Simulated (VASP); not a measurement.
Input of a VASP 6.6.1 run:

The input INCAR:

```
PREC = Accurate
ENCUT = 500
EDIFF = 1E-6
ISMEAR = 0
SIGMA = 0.2
LREAL = False
LASPH = True
NELM = 120
ALGO = Normal
ISIF = 2
LWAVE = False
LCHARG = False
GGA = PE
NBANDS = 18
GGA_COMPAT = False
```

The input KPOINTS:

```
regular mesh
0
Gamma
  7 7 7
```

File POSCAR:

```
B3Pd
1.0
   -2.1583242943      2.1583242943      2.1143511051
    2.1583242943     -2.1583242943      2.1143511051
    2.1583242943      2.1583242943     -2.1143511051
B Pd
3 1
Direct
    0.5000000000      0.5000000000      0.0000000000
    0.5000000000      0.0000000000      0.5000000000
    0.0000000000      0.5000000000      0.5000000000
    0.0000000000      0.0000000000      0.0000000000
```

Potentials or basis: VASP PAW PBE potentials, release 64 (B, Pd).

Command:

```bash
$ cat potpaw_PBE.64/B/POTCAR potpaw_PBE.64/Pd/POTCAR > POTCAR
$ mpirun -np 1 vasp_std > vasp.out
```

Q: Predict the pressure.

A: 0.2 GPa.

Q: Estimate the band gap on the k mesh.

A: Zero (an odd number of electrons rules out a gap without spin polarisation).

Stress tensor (GPa, compression positive):
```
-0.02  0.00  0.00
 0.00 -0.02  0.00
 0.00  0.00  0.59
```

Caveat: an odd number of electrons without spin polarisation forces a metal; a magnetic or distorted state may lie lower.

The PBE single point behind this (4 atoms in its input) needed 40 s of wall time on one MPI rank of Intel Xeon 8481C. The host was shared, so the time is rough.
